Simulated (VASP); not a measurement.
Runs of VASP 6.6.1 on ZnSe. The structure is that of space group F-43m (No. 216), or close to it. The cells are those of the table. 

| task | level | potentials or basis | spin | fixed moment (μB) | cell | k mesh | cutoff (eV) | smearing | gap on the mesh (eV) | pressure (GPa) | moment (μB) | largest force (eV/Å) |
| --- | --- | --- | --- | --- | --- | --- | --- | --- | --- | --- | --- | --- |
| single point | r2SCAN | VASP PAW PBE potentials, release 64 (Zn, Se) | off | - | a = 4.006 Å, angles 60.0°, 2 atoms | 2 × 2 × 2 | 550 | gaussian 0.1 eV | 1.75 | 6.0 | - | - |
| single point | LDA | VASP PAW LDA potentials, release 64 (Zn, Se) | off | - | a = 4.006 Å, angles 60.0°, 2 atoms | 4 × 4 × 4 | 500 | gaussian 0.1 eV | 1.05 | (b) | - | - |
| single point | PBE+D3(BJ) | VASP PAW PBE potentials, release 64 (Zn, Se) | off | - | a = 4.041, b = 4.029, c = 4.033 Å, angles 59.4, 58.7, 59.4°, 2 atoms | 2 × 4 × 2 | 500 | gaussian 0.136057 eV | 1.16 | (a) | - | 0.28 |
| single point | PBE | VASP PAW PBE potentials, release 64 (Zn, Se) | off | - | a = 4.006 Å, angles 60.0°, 2 atoms | 4 × 4 × 4 | 520 | gaussian 0.1 eV | 1.28 | 2.8 | - | - |
| relaxation of cell and atoms | PBE | VASP PAW PBE potentials, release 64 (Zn, Se) | off | - | relaxed from a = 4.006 Å, angles 60.0°, 2 atoms | 4 × 4 × 4 | 500 | gaussian 0.1 eV | (d) | 0.0 | - | - |
| single point | PBE | VASP PAW PBE potentials, release 64 (Zn, Se) | off | - | a = 4.006 Å, angles 60.0°, 2 atoms | 3 × 3 × 3 | 400 | gaussian 0.1 eV | 1.25 | 3.6 | - | 0.05 |
| single point | PBE | VASP PAW PBE potentials, release 64 (Zn, Se) | off | - | a = 4.006 Å, angles 60.0°, 2 atoms | 1 × 1 × 1, shifted | 520 | methfessel-paxton 0.0680285 eV | 3.26 | 8.7 | - | - |
| single point | PBE | VASP PAW PBE potentials, release 64 (Zn, Se) | off | - | a = 4.006 Å, angles 60.0°, 2 atoms | 4 × 4 × 4 | 520 | gaussian 0.01 eV | 1.28 | 2.8 | - | - |
| single point | PBE | VASP PAW PBE potentials, release 64 (Zn, Se) | collinear, ferromagnetic start | - | a = 4.006 Å, angles 60.0°, 2 atoms | 4 × 4 × 4 | 500 | fermi-dirac 0.1 eV | 1.28 | 2.8 | 0.00 | - |
| single point | PBE | VASP PAW PBE potentials, release 64 (Zn, Se) | collinear, zero start | 0.0 | a = 4.006 Å, angles 60.0°, 2 atoms | 4 × 4 × 4 | 500 | tetrahedron | - | 2.8 | 0.00 | - |
| single point | PBE | VASP PAW PBE potentials, release 64 (Zn, Se) | off | - | a = 3.820 Å, angles 60.0°, 2 atoms | 2 × 2 × 2, shifted | 500 | gaussian 0.1 eV | (c) | 16.1 | - | - |

Question: Fill in the values left out.

Answer: (a) 2.9; (b) -2.7; (c) 3.71; (d) 1.11.

Caveats: all runs use coarse meshes; the PAW data sets were made with another functional, which shifts forces and pressure a little (some runs); the total moment is fixed, so each spin has its own Fermi level (some runs).

A k mesh can miss the band edges, and the runs leave out spin-orbit coupling on Se.

Wall-clock times with 2 atoms in the input: LDA single point, 5.6 s; PBE single point (6 runs), 4.6 to 38 s each; PBE+D3(BJ) single point, 17 s; r2SCAN single point, 29 s; PBE cell relaxation, 37 s. They ran on one MPI rank of various AMD EPYC and Intel Xeon processors. Launch command: `mpirun -np 1 vasp_std > vasp.out`. The times give a sense of scale, and aren't a controlled comparison. The hosts were shared with other jobs, which can slow a run.
